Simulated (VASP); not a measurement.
HoAuF4:

```
CELL_PARAMETERS angstrom
3.69146 -3.72781 0.00000
3.69146 3.72781 0.00000
0.00000 0.00000 3.50423
ATOMIC_POSITIONS crystal
Ho 0.00000 0.00000 0.00000
Au 0.50000 0.50000 0.50000
F 0.19390 0.80610 0.50000
F 0.80610 0.19390 0.50000
F 0.30317 0.30317 0.00000
F 0.69683 0.69683 0.00000
```

The cell was generated, and may not be a known phase.

```yaml
Program: VASP 6.6.1
Task: relaxation of cell and atoms
Functional: PBE
Potentials_or_basis: VASP PAW PBE potentials, release 64 (Ho_3, Au, F), 4f in core
Cutoff: 600 eV
k_mesh: 2 × 2 × 3
Occupations: gaussian, width 0.15 eV
Spin: no spin polarisation
```

At the start: pressure 6.4 GPa; volume 16.07 Å³/atom.

Task: Where does the relaxation end?

Result: Over 11 steps the energy falls by 198.8 meV/atom and the volume is 19.03 Å³/atom (+18.4 %); space group Cmmm (No. 65, to 0.1 Å) before and after.

Step by step:
| step | energy change (eV) | largest force (eV/Å) | pressure (GPa) | volume (Å³) |
| --- | --- | --- | --- | --- |
| 1 | 0.0000 | 2.4368 | 6.43 | 96.44 |
| 2 | -0.9273 | 1.1471 | 0.00 | 105.66 |
| 3 | -0.9671 | 0.8949 | -0.63 | 108.15 |
| 4 | -1.1016 | 0.3050 | 0.17 | 108.13 |
| 5 | -1.1174 | 0.1284 | 0.77 | 108.10 |
| 6 | -1.1456 | 0.0610 | 0.52 | 109.65 |
| 7 | -1.1856 | 0.1001 | 0.09 | 114.23 |
| 8 | -1.1863 | 0.1165 | -0.01 | 114.82 |
| 9 | -1.1904 | 0.0826 | -0.12 | 114.80 |
| 10 | -1.1907 | 0.1195 | -0.15 | 114.79 |
| 11 | -1.1928 | 0.0508 | 0.30 | 114.17 |

Final structure:
```yaml
crystal:
  lattice:
    - [3.81439, -4.23588, 0.00000]
    - [3.81439, 4.23588, 0.00000]
    - [0.00000, 0.00000, 3.53313]
  atoms:
    - { symbol: Ho, position: [0.00000, 0.00000, 0.00000] }
    - { symbol: Au, position: [0.50000, 0.50000, 0.50000] }
    - { symbol: F, position: [0.15668, 0.84332, 0.50000] }
    - { symbol: F, position: [0.84332, 0.15668, 0.50000] }
    - { symbol: F, position: [0.28238, 0.28238, 0.00000] }
    - { symbol: F, position: [0.71762, 0.71762, 0.00000] }
```

Caveat: the k points lie up to 0.59 Å⁻¹ apart in the final cell; the volume moved by over 15 % at a fixed basis, so the end points are rough; the relaxation stopped at a loose force limit of 0.08 eV/Å, so its end isn't a converged minimum.

The PBE cell relaxation behind this (6 atoms in its input) took 2.7 min (wall time) on one MPI rank of Intel Xeon Platinum 8559C (Emerald Rapids). Command: `mpirun -np 1 vasp_std > vasp.out`. The host was shared with other jobs.
